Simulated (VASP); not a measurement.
A run of VASP 6.6.1 is set up as follows.

The input POSCAR:

```
MgO
1.0
    0.0000000000      1.9513851864      1.9513851864
    1.9513851864      0.0000000000      1.9513851864
    1.9513851864      1.9513851864      0.0000000000
Mg O
1 1
Direct
    0.0000000000      0.0000000000      0.0000000000
    0.5000000000      0.5000000000      0.5000000000
```

File INCAR.step1:

```
ALGO = Normal
EDIFF = 1E-5
ENCUT = 660
GGA = PE
GGA_COMPAT = F
ISMEAR = -1
LASPH = T
LCHARG = F
LREAL = F
LWAVE = T
NBANDS = 11
NELM = 120
PREC = Accurate
SIGMA = 0.05
```

The input INCAR.step2:

```
ALGO = Normal
EDIFF = 1E-6
ENCUT = 660
GGA_COMPAT = F
ISIF = 2
ISMEAR = -1
ISTART = 1
LASPH = T
LCHARG = T
LELF = T
LMIXTAU = T
LREAL = F
LVHAR = T
LWAVE = F
METAGGA = R2SCAN
NBANDS = 11
NELM = 120
PREC = Accurate
SIGMA = 0.05
```

Contents of KPOINTS:

```
k-points
0
Gamma
  15 15 15
```

Potentials or basis: VASP PAW PBE potentials, release 64 (Mg, O).

The run is started by

```sh
$ cat potpaw_PBE.64/Mg/POTCAR potpaw_PBE.64/O/POTCAR > POTCAR
$ cp INCAR.step1 INCAR
$ mpirun -np 1 vasp_std > vasp.out
$ cp INCAR.step2 INCAR
$ mpirun -np 1 vasp_std > vasp.out
```

(1) What does it give for the band gap on the k mesh?

(2) Estimate the pressure.

## Answers

(1) 8.28 eV.

(2) 57.7 GPa.

Caveat: the cell stands under pressure; the PAW data sets were made with another functional, which shifts forces and pressure a little; an odd mesh through Γ misses points on the zone boundary, where band edges can lie.

Timing: the r2SCAN single point behind this (2 atoms in its input) needed 90 s on one MPI rank of Intel Xeon (Emerald Rapids). The host was shared with other jobs.
